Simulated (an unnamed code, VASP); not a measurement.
**C in VASP and in the unnamed code**

```
C
1.0
     2.31770    0.00000    0.00000
    -1.15885    2.00719    0.00000
     0.00000    0.00000   12.29180
C
12
Direct
  0.00000 0.00000 0.18686
  0.00000 0.00000 0.68686
  0.00000 0.00000 0.31314
  0.00000 0.00000 0.81314
  0.33333 0.66667 0.52077
  0.66667 0.33333 0.02077
  0.33333 0.66667 0.97923
  0.66667 0.33333 0.47923
  0.33333 0.66667 0.64506
  0.66667 0.33333 0.14506
  0.33333 0.66667 0.85494
  0.66667 0.33333 0.35494
```

Alike in both runs: task single point; functional LDA; k mesh 12 × 12 × 2; occupations gaussian, width 0.05 eV; no spin polarisation.

|  | VASP | unnamed code |
| --- | --- | --- |
| version | VASP 6.6.1 | unnamed code |
| potentials or method | VASP PAW LDA potentials, release 64 (C), cutoff 520 eV | scalar-relativistic, plane waves, PAW |
| valence electrons in the cell | 48 | 48 |

|  | VASP | unnamed code | unnamed code less VASP |
| --- | --- | --- | --- |
| gap on the k mesh at the Fermi level (eV) | 3.81 | 3.81 | 0.000 |
| least direct gap on the mesh (eV) | 3.81 | 3.81 | 0.000 |
| rms of the force components (eV/Å) | 0.462 | 0.448 | -0.0144 |

LDA's correlation is that of Perdew and Zunger in VASP and of Perdew and Wang (1992) in the unnamed code. Atom by atom the forces differ by 0.014 eV/Å (rms over components).

Time and hardware:

- unnamed code: 5.7 s of wall time on 2 threads of an Arm Neoverse N1, started by `dft run input.yaml --threads 2 --pin off --max-ram 4096MiB --backend cpu --events-out ev --progress --plain --runs-dir out`.

Each run was timed once on a host shared with other jobs, which can slow it. A time includes anything else that the run computed. The unnamed code was a development build. These times show the scale of the cost.
